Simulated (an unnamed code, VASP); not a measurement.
NbN in VASP and in the unnamed code

File INCAR:

```
SYSTEM = NbN
ALGO = Normal
EDIFF = 1E-7
EDIFFG = -0.02
ENCUT = 520
GGA = PE
GGA_COMPAT = .False.
IBRION = 2
ISIF = 2
ISMEAR = -1
ISPIN = 2
KPAR = 4
LASPH = .True.
LCHARG = .False.
LMAXMIX = 4
LORBIT = 11
LREAL = .False.
LWAVE = .False.
MAGMOM = 2 0
NELM = 200
NELMIN = 4
NSW = 80
PREC = Accurate
SIGMA = 0.05
```

KPOINTS

```
k-points
0
Gamma
  18 18 18
  0 0 0
```

The input POSCAR:

```
NbN
1.0
    0.0000000000      2.1648409588      2.1648409588
    2.1648409588      0.0000000000      2.1648409588
    2.1648409588      2.1648409588      0.0000000000
Nb N
1 1
Direct
    0.5000000000      0.5000000000      0.5000000000
    0.0000000000      0.0000000000      0.0000000000
```

Input for the unnamed code:

```yaml
crystal:
  lattice:
    - [0.0, 2.1648409588, 2.1648409588]
    - [2.1648409588, 0.0, 2.1648409588]
    - [2.1648409588, 2.1648409588, 0.0]
  atoms:
    - { symbol: Nb, position: [0.5, 0.5, 0.5], spin: 2.0 }
    - { symbol: "N", position: [0.0, 0.0, 0.0] }
magnetization:
  spin_polarized: true
kpoints:
  mp_grid: { grid: [18, 18, 18] }
scf:
  occupations: { method: fermi_dirac, width: 0.05 }
hamiltonian:
  xc: pbe
  pseudopotentials: { kind: paw }
output:
  forces: true
  stress: true
  populations: true
  efg:
    quadrupole_moments_barn: { Nb: -0.32, "N": 0.02044 }
    contact_densities: true
  write_density: true
  write_potential: true
  elf: true
  volumetric_format: npy
relax:
  f_tol: 0.02
  max_steps: 60
```

Change from the starting cell: volume scaled by 0.96, ions relaxed.

Alike in both runs: task relaxation of the atoms; functional PBE; k mesh 18 × 18 × 18; occupations fermi-dirac, width 0.05 eV; collinear spin.

|  | VASP | unnamed code |
| --- | --- | --- |
| version | VASP 6.6.1 | unnamed code |
| potentials or method | VASP PAW PBE potentials, release 64 (Nb_sv, N) | plane-wave PAW, scalar-relativistic |
| plane-wave cutoff (eV) | 520 | 420 |
| valence electrons in the cell | 18 | 18 |

```csv
,VASP,unnamed code,unnamed code less VASP
net moment per atom (μB),0.00,0.00,0.000
```

The unnamed code's warnings: seeded moment not kept, stress scf threshold loose.

Noted on VASP's run: the relaxation stopped at its first step, so nothing moved.

Cost of the runs:

- unnamed code: 11 s of wall time on 1 thread of an Intel Xeon Platinum 8488C (Sapphire Rapids), started by `dft run input.yaml --threads 1 --pin off --max-ram 3072MiB --backend cpu --events-out ev --progress --plain --runs-dir out`.

Each time is that of a single run on a shared host, so it is rough. The unnamed code's time covers its whole relaxation. The unnamed code was a development build. These times show the scale of the cost.
